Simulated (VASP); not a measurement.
Wanted: the native input for a VASP 6.6.1 run.

```
Task                   : single point
Functional             : PBE
Potentials or basis    : VASP PAW PBE potentials, release 64 (Tm_3, I), 4f in core
Cutoff                 : 500 eV
k mesh                 : 3 × 3 × 3
Occupations            : gaussian, width 0.2 eV
Spin                   : no spin polarisation
Dipole correction      : no
Further INCAR settings : ALGO = Normal; EDIFF = 1e-06; NBANDS = 26
```

The structure of TmI4 lies in POSCAR:

```
TmI4
1.0
    0.0000000000      4.8800818839      4.8800818839
    4.8800818839      0.0000000000      4.8800818839
    4.8800818839      4.8800818839      0.0000000000
Tm I
1 4
Direct
    0.5000000000      0.5000000000      0.5000000000
    0.1258725098      0.1258725098      0.1258725098
    0.1258725098      0.1258725098      0.6223824707
    0.1258725098      0.6223824707      0.1258725098
    0.6223824707      0.1258725098      0.1258725098
```

The cell was generated, and may not be a known phase.

The input as run:

INCAR

```
SYSTEM = TmI4
PREC     = Accurate       ! precision mode
ENCUT    = 500            ! plane-wave cutoff, eV
EDIFF    = 1E-6           ! SCF threshold, eV
ISMEAR   = 0              ! smearing method
SIGMA    = 0.2            ! smearing width, eV
LREAL    = .FALSE.        ! projectors in reciprocal space
LASPH    = .TRUE.         ! aspherical terms in the spheres
NELM     = 200            ! most SCF steps
ALGO     = Normal         ! electronic algorithm
ISIF     = 2              ! what is computed and relaxed
LWAVE    = .FALSE.        ! write WAVECAR
LCHARG   = .FALSE.        ! write CHGCAR
GGA      = PE             ! functional
NBANDS   = 26             ! bands
GGA_COMPAT= .FALSE.      
LMAXMIX  = 6              ! l up to which the mixer works
```

KPOINTS

```
regular mesh
0
G
  3 3 3
  0 0 0
```

Potentials or basis: VASP PAW PBE potentials, release 64 (Tm_3, I), 4f in core.

Run with:

```console
$ cat potpaw_PBE.64/Tm_3/POTCAR potpaw_PBE.64/I/POTCAR > POTCAR
$ mpirun -np 1 vasp_std > vasp.out
```

Results of the run:

```json
{
 "Pressure": "0.1 GPa",
 "Largest force": "0.007 eV/Å",
 "Band gap on the k mesh": "zero (an odd number of electrons rules out a gap without spin polarisation)"
}
```

Caveat: the k points lie up to 0.37 Å⁻¹ apart, too coarse for converged energies and pressures of a metal; spin-orbit coupling is left out, which moves the levels of the heavy elements; the 4f electrons are frozen in the core, so they carry no moment and show no levels; an odd number of electrons without spin polarisation forces a metal; a magnetic or distorted state may lie lower; the run has no spin polarisation.

Wall time 23 s on 1 thread of AMD EPYC 9R45 96-Core Processor (Zen 5) (shared host), peak memory 0.3 GiB.
